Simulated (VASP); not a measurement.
# SnRu4 (P4/mmm) in VASP: notebook

The runs below take SnRu4 through single point, with PBE.

Everything below comes from runs of VASP 6.6.1. Logs are shortened: lines on timing, memory, paths and dates and some standing lists are left out, and cuts for length are marked.

### 1 The cell of the first run

It takes space group P4/mmm (No. 123, tetragonal). Conventional cell: a = 6.209 Å, b = 6.209 Å, c = 2.682 Å, α = 90.00°, β = 90.00°, γ = 90.00°. Sn (site symmetry 4/mmm) has 2 Sn at 2.68 Å and 4 Ru at 2.77 Å within 3.5 Å. Ru (site symmetry m2m) has 4 Ru at 2.29 to 2.68 Å and 1 Sn at 2.77 Å within 3.0 Å.

The cell was generated, and may not be a known phase.

### 2 Single point, PBE

INCAR reads:

```
  ALGO = Normal
  EDIFF = 1E-6
  ENCUT = 560
  GGA = PE
  GGA_COMPAT = F
  ISIF = 2
  ISMEAR = 0
  LASPH = T
  LCHARG = T
  LELF = T
  LREAL = F
  LVHAR = T
  LWAVE = F
  NBANDS = 47
  NELM = 120
  PREC = Accurate
  SIGMA = 0.1
```

KPOINTS reads:

```
k-points
0
Gamma
  4 4 4
```

POSCAR reads:

```
SnRu4
1.0
    6.2092619788      0.0000000000      0.0000000000
    0.0000000000      6.2092619788      0.0000000000
    0.0000000000      0.0000000000      2.6819381443
Sn Ru
1 4
Direct
    0.5000000000      0.5000000000      0.5000000000
    0.1846903667      0.1846903667      0.5000000000
    0.8153096333      0.8153096333      0.5000000000
    0.1846903667      0.8153096333      0.5000000000
    0.8153096333      0.1846903667      0.5000000000
```

Potentials or basis: VASP PAW PBE potentials, release 64 (Sn_d, Ru_sv).

Started as:

```bash
> cat potpaw_PBE.64/Sn_d/POTCAR potpaw_PBE.64/Ru_sv/POTCAR > POTCAR
> mpirun -np 1 vasp_std > vasp.out
```

OUTCAR:

```text
EDIFF = 1E-6
   ENCUT = 560
   GGA = PE
   ISIF = 2
   ISMEAR = 0
   LASPH = T
   LREAL = F
   NELM = 120
   PREC = Accurate

 ion  position               nearest neighbor table
   1  0.500  0.500  0.500-   2 2.77   3 2.77   4 2.77   5 2.77
   2  0.185  0.185  0.500-   4 2.29   5 2.29   1 2.77
   3  0.815  0.815  0.500-   4 2.29   5 2.29   1 2.77
   4  0.185  0.815  0.500-   2 2.29   3 2.29   1 2.77
   5  0.815  0.185  0.500-   2 2.29   3 2.29   1 2.77

  LATTYP: Found a simple tetragonal cell.
 ALAT       =     6.2092619788
 C/A-ratio  =     0.4319254291

  Lattice vectors:

 A1 = (   6.2092619788,   0.0000000000,   0.0000000000)
 A2 = (   0.0000000000,   6.2092619788,   0.0000000000)
 A3 = (   0.0000000000,   0.0000000000,   2.6819381443)

Analysis of symmetry for initial positions (statically):
=====================================================================
 Subroutine PRICEL returns:
 Original cell was already a primitive cell.

 Routine SETGRP: Setting up the symmetry group for a
 simple tetragonal supercell.

 Subroutine GETGRP returns: Found 16 space group operations
 (whereof 16 operations were pure point group operations)
 out of a pool of 16 trial point group operations.

The static configuration has the point symmetry D_4h.

Analysis of symmetry for dynamics (positions and initial velocities):
=====================================================================
 Subroutine PRICEL returns:
 Original cell was already a primitive cell.

 Routine SETGRP: Setting up the symmetry group for a
 simple tetragonal supercell.

 Subroutine GETGRP returns: Found 16 space group operations
 (whereof 16 operations were pure point group operations)
 out of a pool of 16 trial point group operations.

The dynamic configuration has the point symmetry D_4h.

 Subroutine INISYM returns: Found 16 space group operations
 (whereof 16 operations are pure point group operations),
 and found     1 'primitive' translations

----------------------------------------------------------------------------------------

                                     Primitive cell

  volume of cell :     103.4019

  direct lattice vectors                    reciprocal lattice vectors
     6.209261979  0.000000000  0.000000000     0.161049736  0.000000000  0.000000000
     0.000000000  6.209261979  0.000000000     0.000000000  0.161049736  0.000000000
     0.000000000  0.000000000  2.681938144     0.000000000  0.000000000  0.372864677

  length of vectors
     6.209261979  6.209261979  2.681938144     0.161049736  0.161049736  0.372864677

  position of ions in fractional coordinates (direct lattice)
     0.500000000  0.500000000  0.500000000
     0.184690367  0.184690367  0.500000000
     0.815309633  0.815309633  0.500000000
     0.184690367  0.815309633  0.500000000
     0.815309633  0.184690367  0.500000000

  ion indices of the primitive-cell ions
   primitive index   ion index
                 1           1
                 2           2
                 3           3
                 4           4
                 5           5

----------------------------------------------------------------------------------------

 KPOINTS: k-points

Automatic generation of k-mesh.
 Grid dimensions read from file:
 generate k-points for:    4    4    4

 Generating k-lattice:

  Cartesian coordinates                     Fractional coordinates (reciprocal lattice)
     0.040262434  0.000000000  0.000000000     0.250000000  0.000000000  0.000000000
     0.000000000  0.040262434  0.000000000     0.000000000  0.250000000  0.000000000
     0.000000000  0.000000000  0.093216169     0.000000000  0.000000000  0.250000000

  Length of vectors
     0.040262434  0.040262434  0.093216169

  Shift w.r.t. Gamma in fractional coordinates (k-lattice)
     0.000000000  0.000000000  0.000000000

 Subroutine IBZKPT returns following result:
 ===========================================

 Found     18 irreducible k-points:

 Following reciprocal coordinates:
            Coordinates               Weight
  0.000000  0.000000  0.000000      1.000000
  0.250000  0.000000  0.000000      4.000000
  0.500000  0.000000  0.000000      2.000000
  0.250000  0.250000  0.000000      4.000000
  0.500000  0.250000  0.000000      4.000000
  0.500000  0.500000  0.000000      1.000000
[... 10 lines left out ...]
  0.500000  0.250000  0.500000      4.000000
  0.500000  0.500000  0.500000      1.000000
   k-points           NKPTS =     18   k-points in BZ     NKDIM =     18   number of bands    NBANDS=     47
   number of dos      NEDOS =    301   number of ions     NIONS =      5
   total plane-waves  NPLWV =  55296
   dimension x,y,z NGX =    48 NGY =   48 NGZ =   24
   dimension x,y,z NGXF=    96 NGYF=   96 NGZF=   48
   ions per type =               1   4
   NGX,Y,Z   is equivalent  to a cutoff of  12.85, 12.85, 14.88 a.u.
   NGXF,Y,Z  is equivalent  to a cutoff of  25.70, 25.70, 29.75 a.u.
 SYSTEM =  unknown system
   PREC   = accura    normal or accurate (medium, high low for compatibility)
   ISTART =      0    job   : 0-new  1-cont  2-samecut
   ICHARG =      2    charge: 1-file 2-atom 10-const
   ISPIN  =      1    spin polarized calculation?
   LNONCOLLINEAR =      F non collinear calculations
   LSORBIT =      F    spin-orbit coupling
   LASPH  =      T    aspherical Exc in radial PAW
   ENCUT  =  560.0 eV  41.16 Ry    6.42 a.u.  11.98 11.98  5.17*2*pi/ulx,y,z
   NELM   =    120;   NELMIN=  2; NELMDL= -5     # of ELM steps
   EDIFF  = 0.1E-05   stopping-criterion for ELM
   LREAL  =      F    real-space projection
   EDIFFG = 0.1E-04   stopping-criterion for IOM
   NSW    =      0    number of steps for IOM
   IBRION =     -1    ionic relax: 0-MD 1-quasi-New 2-CG
   NFREE  =      0    steps in history (QN), initial steepest desc. (CG)
   ISIF   =      2    stress and relaxation
   ISYM   =      2    0-nonsym 1-usesym 2-fastsym
   POTIM  = 0.5000    time-step for ionic-motion
   TEBEG  =    0.0;   TEEND  =   0.0 temperature during run
   PSTRESS=    0.0 pullay stress
   NELECT =      78.0000    total number of electrons
   NUPDOWN=      -1.0000    fix difference up-down
   EMIN   =  10.00;   EMAX   =-10.00  energy-range for DOS
   EFERMI =   0.00;   METHOD = LEGACY
   ISMEAR =     0;   SIGMA  =   0.10  broadening in eV -4-tet -1-fermi 0-gaus
   EFERMI_NEDOS =   21; number of points for ismear=-14 and -15
   IALGO  =     38    algorithm
   IMIX   =      4    mixing-type and parameters
     AMIX     =   0.40;   BMIX     =  1.00
     AMIX_MAG =   1.60;   BMIX_MAG =  1.00
  volume/ion in A,a.u.               =      20.68       139.56
  Fermi-wavevector in a.u.,A,eV,Ry     =   1.490265  2.816192 30.217034  2.220889
  Thomas-Fermi vector in A             =   2.603069
   LORBIT       =      0    0 simple, 1 ext, 2 COOP (PROOUT), +10 PAW based schemes
   GGA     = PE    functional components
   LHFCALC =     F    Hartree Fock is set to
   AEXX    =    0.0000 exact exchange contribution
   IVDW    =     0    specifies the selected vdW correction
   LEPSILON=     F    determine dielectric tensor
   LRPA    =     F    only Hartree local field effects (RPA)
 non-spin polarized calculation
 Gauss-broadening in eV      SIGMA  =   0.10
  energy-cutoff  :      560.00
  volume of cell :      103.40
 maximum number of plane-waves:      3132
 NGX is ok and might be reduce to    48

 number of electron      77.9999995 magnetization

 Free energy of the ion-electron system (eV)
  ---------------------------------------------------
  ext. energy  EPLUGINS =         0.00000000
  ---------------------------------------------------
  free energy    TOTEN  =       -35.99110344 eV

  energy without entropy =      -35.96781950  energy(sigma->0) =      -35.97946147

 E-fermi :   8.9947     XC(G=0): -11.3625

 val. band max:        8.9819659891   @ k =   0.5000   0.0000   0.2500
 cond. band min:       8.9993927664   @ k =   0.0000   0.0000   0.0000
 fundamental gap:      0.0174267774
 Fermi energy:         8.9946814014

 k-point     1 :       0.0000    0.0000    0.0000
  band No.  band energies     occupation
      1     -63.8002      2.00000
      2     -63.6264      2.00000
      3     -63.6264      2.00000
      4     -63.4560      2.00000
      5     -34.3774      2.00000
      6     -34.3259      2.00000
[... 39 lines left out ...]
     46      10.7403      0.00000
     47      12.5228      0.00000

 k-point     2 :       0.2500    0.0000    0.0000
  band No.  band energies     occupation
      1     -63.8001      2.00000
      2     -63.6265      2.00000
      3     -63.6264      2.00000
      4     -63.4560      2.00000
      5     -34.3761      2.00000
      6     -34.3249      2.00000
[... 39 lines left out ...]
     46      10.6469      0.00000
     47      11.3899      0.00000

 k-point     3 :       0.5000    0.0000    0.0000
  band No.  band energies     occupation
      1     -63.8001      2.00000
      2     -63.6266      2.00000
      3     -63.6263      2.00000
      4     -63.4561      2.00000
      5     -34.3748      2.00000
      6     -34.3238      2.00000
[... 39 lines left out ...]
     46      11.0284      0.00000
     47      11.4191      0.00000

 k-point     4 :       0.2500    0.2500    0.0000
  band No.  band energies     occupation
      1     -63.8001      2.00000
      2     -63.6264      2.00000
      3     -63.6264      2.00000
      4     -63.4561      2.00000
      5     -34.3751      2.00000
      6     -34.3239      2.00000
[... 639 lines left out ...]
     46      13.1732      0.00000
     47      13.5950      0.00000

 k-point    17 :       0.5000    0.2500    0.5000
  band No.  band energies     occupation
      1     -63.7407      2.00000
      2     -63.5692      2.00000
      3     -63.5691      2.00000
      4     -63.4008      2.00000
      5     -34.3057      2.00000
      6     -34.2569      2.00000
[... 39 lines left out ...]
     46      13.6406      0.00000
     47      14.0120      0.00000

 k-point    18 :       0.5000    0.5000    0.5000
  band No.  band energies     occupation
      1     -63.7407      2.00000
      2     -63.5692      2.00000
      3     -63.5692      2.00000
      4     -63.4008      2.00000
      5     -34.3052      2.00000
      6     -34.2560      2.00000
[... 39 lines left out ...]
     46      13.3741      0.00000
     47      13.7281      0.00000

------------------------ aborting loop because EDIFF is reached ----------------------------------------

  FORCE on cell =-STRESS in cart. coord.  units (eV):
  Direction    XX          YY          ZZ          XY          YZ          ZX
  --------------------------------------------------------------------------------------
  -------------------------------------------------------------------------------------
  Total       -0.2516399     -0.2516399     -0.1687990      0.0000000      0.0000000      0.0000000
  in kB       -3.8990733     -3.8990733     -2.6154812      0.0000000      0.0000000      0.0000000
  external PRESSURE =      -3.4712093 kB  Pullay stress =       0.0000000 kB

 VOLUME and BASIS-vectors are now :
 -----------------------------------------------------------------------------
  energy-cutoff  :      560.00
  volume of cell :      103.40
      direct lattice vectors                 reciprocal lattice vectors
     6.209261979  0.000000000  0.000000000     0.161049736  0.000000000  0.000000000
     0.000000000  6.209261979  0.000000000     0.000000000  0.161049736  0.000000000
     0.000000000  0.000000000  2.681938144     0.000000000  0.000000000  0.372864677

 POSITION                                       TOTAL-FORCE (eV/Angst)
 -----------------------------------------------------------------------------------
      3.10463      3.10463      1.34097         0.000000      0.000000      0.000000
      1.14679      1.14679      1.34097        -0.047390     -0.047390     -0.000000
      5.06247      5.06247      1.34097         0.047390      0.047390      0.000000
      1.14679      5.06247      1.34097        -0.047390      0.047390      0.000000
      5.06247      1.14679      1.34097         0.047390     -0.047390     -0.000000
 -----------------------------------------------------------------------------------
    total drift:                                0.000000      0.000000      0.000000

  FREE ENERGIE OF THE ION-ELECTRON SYSTEM (eV)
  ---------------------------------------------------
  free  energy   TOTEN  =       -35.9911034398 eV

  energy  without entropy=      -35.9678194963  energy(sigma->0) =      -35.97946147
```

Run time: 92 s. Hardware: 1 thread of Intel Xeon Platinum 8375C at 2.90GHz (Ice Lake), shared host; peak memory 0.26 GiB.

What came out:

| Property | Result |
| --- | --- |
| Free energy | -35.9911 eV |
| Pressure | -0.3 GPa |
| Largest force | 0.067 eV/Å |
| Band gap on the k mesh | zero (bands 39 and 40 overlap by 1.09 eV) |

Forces in eV/Å, atoms in the order of the input:
```
Sn   0.000  0.000  0.000
Ru  -0.047 -0.047  0.000
Ru   0.047  0.047  0.000
Ru  -0.047  0.047  0.000
Ru   0.047 -0.047  0.000
```

Caveat: the k points lie up to 0.59 Å⁻¹ apart, too coarse for converged energies and pressures of a metal; spin-orbit coupling is left out, which moves the levels of the heavy elements.

### 3 Single point, PBE

This run uses another cell than the first one, of 20.32 Å³/atom.

INCAR, as its differences from that of step 2:

```diff
@@ -8,6 +8,4 @@
   LASPH = T
-  LCHARG = T
-  LELF = T
+  LCHARG = F
   LREAL = F
-  LVHAR = T
   LWAVE = F
```

KPOINTS reads:

```
k-points
0
Gamma
  6 6 14
```

POSCAR reads:

```
SnRu4
1.0
    6.1628853831      0.0000000000      0.0000000000
    0.0000000000      6.1628853831      0.0000000000
    0.0000000000      0.0000000000      2.6755998683
Sn Ru
1 4
Direct
    0.5000000000      0.5000000000      0.5000000000
    0.1870254598      0.1870254598      0.5000000000
    0.8129745402      0.8129745402      0.5000000000
    0.1870254598      0.8129745402      0.5000000000
    0.8129745402      0.1870254598      0.5000000000
```

Potentials or basis: VASP PAW PBE potentials, release 64 (Sn_d, Ru_sv).

Started as:

```bash
> cat potpaw_PBE.64/Sn_d/POTCAR potpaw_PBE.64/Ru_sv/POTCAR > POTCAR
> mpirun -np 1 vasp_std > vasp.out
```

OUTCAR:

```text
EDIFF = 1E-6
   ENCUT = 560
   GGA = PE
   ISIF = 2
   ISMEAR = 0
   LASPH = T
   LREAL = F
   NELM = 120
   PREC = Accurate

 ion  position               nearest neighbor table
   1  0.500  0.500  0.500-   2 2.73   3 2.73   4 2.73   5 2.73
   2  0.187  0.187  0.500-   4 2.31   5 2.31   1 2.73
   3  0.813  0.813  0.500-   4 2.31   5 2.31   1 2.73
   4  0.187  0.813  0.500-   2 2.31   3 2.31   1 2.73
   5  0.813  0.187  0.500-   2 2.31   3 2.31   1 2.73

  LATTYP: Found a simple tetragonal cell.
 ALAT       =     6.1628853831
 C/A-ratio  =     0.4341472706

  Lattice vectors:

 A1 = (   6.1628853831,   0.0000000000,   0.0000000000)
 A2 = (   0.0000000000,   6.1628853831,   0.0000000000)
 A3 = (   0.0000000000,   0.0000000000,   2.6755998683)

Analysis of symmetry for initial positions (statically):
=====================================================================
 Subroutine PRICEL returns:
 Original cell was already a primitive cell.

 Routine SETGRP: Setting up the symmetry group for a
 simple tetragonal supercell.
[... 168 lines left out ...]
  ext. energy  EPLUGINS =         0.00000000
  ---------------------------------------------------
  free energy    TOTEN  =       -35.91745706 eV

  energy without entropy =      -35.89829639  energy(sigma->0) =      -35.90787673

 E-fermi :   9.1949     XC(G=0): -11.4777

 val. band max:        9.1934212524   @ k =   0.1667   0.1667   0.2857
 cond. band min:       9.1987514843   @ k =   0.5000   0.5000   0.0714
 fundamental gap:      0.0053302319
 Fermi energy:         9.1949246060

 k-point     1 :       0.0000    0.0000    0.0000
  band No.  band energies     occupation
      1     -63.6229      2.00000
      2     -63.4584      2.00000
      3     -63.4584      2.00000
      4     -63.2970      2.00000
      5     -34.1739      2.00000
      6     -34.0735      2.00000
[... 1189 lines left out ...]
     46      11.8421      0.00000
     47      11.9041      0.00000

 [... further k-points ...]
[... 5 lines left out ...]
  --------------------------------------------------------------------------------------
  -------------------------------------------------------------------------------------
  Total       -0.1519079     -0.1519079     -0.1175435      0.0000000      0.0000000      0.0000000
  in kB       -2.3949785     -2.3949785     -1.8531894      0.0000000      0.0000000      0.0000000
  external PRESSURE =      -2.2143822 kB  Pullay stress =       0.0000000 kB

 VOLUME and BASIS-vectors are now :
 -----------------------------------------------------------------------------
  energy-cutoff  :      560.00
  volume of cell :      101.62
      direct lattice vectors                 reciprocal lattice vectors
     6.162885383  0.000000000  0.000000000     0.162261658  0.000000000  0.000000000
     0.000000000  6.162885383  0.000000000     0.000000000  0.162261658  0.000000000
     0.000000000  0.000000000  2.675599868     0.000000000  0.000000000  0.373747963

 POSITION                                       TOTAL-FORCE (eV/Angst)
 -----------------------------------------------------------------------------------
      3.08144      3.08144      1.33780        -0.000000     -0.000000     -0.000000
      1.15262      1.15262      1.33780        -0.020826     -0.020826     -0.000000
      5.01027      5.01027      1.33780         0.020826      0.020826      0.000000
      1.15262      5.01027      1.33780        -0.020826      0.020826     -0.000000
      5.01027      1.15262      1.33780         0.020826     -0.020826      0.000000
 -----------------------------------------------------------------------------------
    total drift:                                0.000000     -0.000000     -0.000000

  FREE ENERGIE OF THE ION-ELECTRON SYSTEM (eV)
  ---------------------------------------------------
  free  energy   TOTEN  =       -35.9174570640 eV

  energy  without entropy=      -35.8982963914  energy(sigma->0) =      -35.90787673
```

stdout:

```text
POSCAR found type information on POSCAR SnRu
 POSCAR found :  2 types and       5 ions
 scaLAPACK will be used
 LDA part: xc-table for (Slater+PW92), standard interpolation
 POSCAR, INCAR and KPOINTS ok, starting setup
 FFT: planning ... GRIDC
 FFT: planning ... GRID_SOFT
 FFT: planning ... GRID
 WAVECAR not read
 entering main loop
```

It took 6.9 min on 1 thread of AMD EPYC 7R13 (Zen 3), shared host; peak memory 0.42 GiB.

What came out:

```
Free energy            : -35.9175 eV
Pressure               : -0.2 GPa
Largest force          : 0.029 eV/Å
Band gap on the k mesh : zero (bands 39 and 40 overlap by 1.18 eV)
```

Forces on the atoms (eV/Å):
```
Sn   0.000  0.000  0.000
Ru  -0.021 -0.021  0.000
Ru   0.021  0.021  0.000
Ru  -0.021  0.021  0.000
Ru   0.021 -0.021  0.000
```

Caveat: spin-orbit coupling is left out, which moves the levels of the heavy elements.
